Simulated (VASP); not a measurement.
Set up this calculation in VASP 6.6.1, as the native input.

| Item | Value |
| --- | --- |
| Task | single point |
| Functional | LDA |
| Potentials or basis | VASP PAW LDA potentials, release 64 (Sn_d, O) |
| Cutoff | 520 eV |
| k mesh | 12 × 12 × 12 |
| Occupations | gaussian, width 0.05 eV |
| Spin | no spin polarisation |
| Dipole correction | no |
| Further INCAR settings | ALGO = Normal; EDIFF = 1e-07; NBANDS = 20 |

The structure of SnO2 lies in POSCAR:

```
SnO2
1.0
    1.6359940054      0.9075007332      4.0813809037
   -1.6359940054      0.9075007332      4.0813809037
    0.0000000000     -1.8150014664      4.0813809037
Sn O
1 2
Direct
    0.5000000000      0.5000000000      0.5000000000
    0.2451905456      0.2451905456      0.2451905456
    0.7548094544      0.7548094544      0.7548094544
```

This cell differs from its parent crystal: strain +0.0200 x Voigt [1, -1, 0, 0, 0, 0].

One way to write it, as run:

INCAR

```
SYSTEM = SnO2
  PREC = Accurate
  ENCUT = 520
  EDIFF = 1E-7
  ISMEAR = 0
  SIGMA = 0.05
  LREAL = .FALSE.
  LASPH = .TRUE.
  NELM = 80
  ALGO = Normal
  ISIF = 2
  LWAVE = .FALSE.
  LCHARG = .FALSE.
  NBANDS = 20
```

KPOINTS

```
Automatic mesh
0
G
  12 12 12
  0 0 0
```

Potentials or basis: VASP PAW LDA potentials, release 64 (Sn_d, O).

Run with:

```console
$ cat potpaw_LDA.64/Sn_d/POTCAR potpaw_LDA.64/O/POTCAR > POTCAR
$ mpirun -np 1 vasp_std > vasp.out
```

Results of the run:

```json
{
 "Pressure": "1.3 GPa",
 "Largest force": "0.130 eV/Å",
 "Band gap on the k mesh": "1.56 eV"
}
```

Caveat: the cell differs from its parent crystal (strain +0.0200 x Voigt [1, -1, 0, 0, 0, 0]); the stress differs along the axes, from -3 to 7 GPa; spin-orbit coupling is left out, which moves the levels of the heavy elements.

It took 4.5 min on 1 thread of Intel(R) Xeon(R) 6975P-C (Granite Rapids), on a shared host, peak memory 0.42 GiB.
